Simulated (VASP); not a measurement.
A run of VASP 6.6.1:

The input INCAR:

```
ALGO = Normal ; DIPOL = 0.5 0.5 0.313
EDIFF = 1E-7 ; ENCUT = 520
GGA = PE ; IDIPOL = 3
ISIF = 2 ; ISMEAR = 0
ISPIN = 2 ; IVDW = 12
LASPH = True ; LCHARG = False
LDIPOL = True ; LORBIT = 11
LREAL = False ; LWAVE = False
MAGMOM = 0 0 0 0 0 0 0 0 2 ; NBANDS = 33
NELM = 150 ; PREC = Accurate
SIGMA = 0.05
```

The input KPOINTS:

```
k-points
0
Gamma
  7 4 1
```

File POSCAR:

```
Si8O
1.0
    3.8155170162      0.0000000000      0.0000000000
    0.0000000000      6.3129357571      0.0000000000
    0.0000000000      0.0000000000     21.2318711493
Si O
8 1
Direct
    0.0000000000      0.9369021391      0.1883960190
    0.0000000000      0.5630978609      0.1883960190
    0.5000000000      0.4369021391      0.2402729770
    0.5000000000      0.0630978609      0.2402729770
    0.5000000000      0.9332664458      0.3446595289
    0.5000000000      0.5667335542      0.3446595289
    0.0000000000      0.4266292824      0.3877129383
    0.0000000000      0.0733707176      0.3877129383
    0.1666666667      0.5932959490      0.4913307488
```

Potentials or basis: VASP PAW PBE potentials, release 64 (Si, O).

Command:

```bash
$ cat potpaw_PBE.64/Si/POTCAR potpaw_PBE.64/O/POTCAR > POTCAR
$ mpirun -np 1 vasp_std > vasp.out
```

Hardware: 1 thread of AMD EPYC 9R45 96-Core Processor (Zen 5), with other jobs on the host.

Problem. How long does it take, and how much memory?

Solution. Wall time 18 min on 1 thread of AMD EPYC 9R45 96-Core Processor (Zen 5), on a shared host, peak memory 0.85 GiB. Counts: scf iterations 66, k points 15.
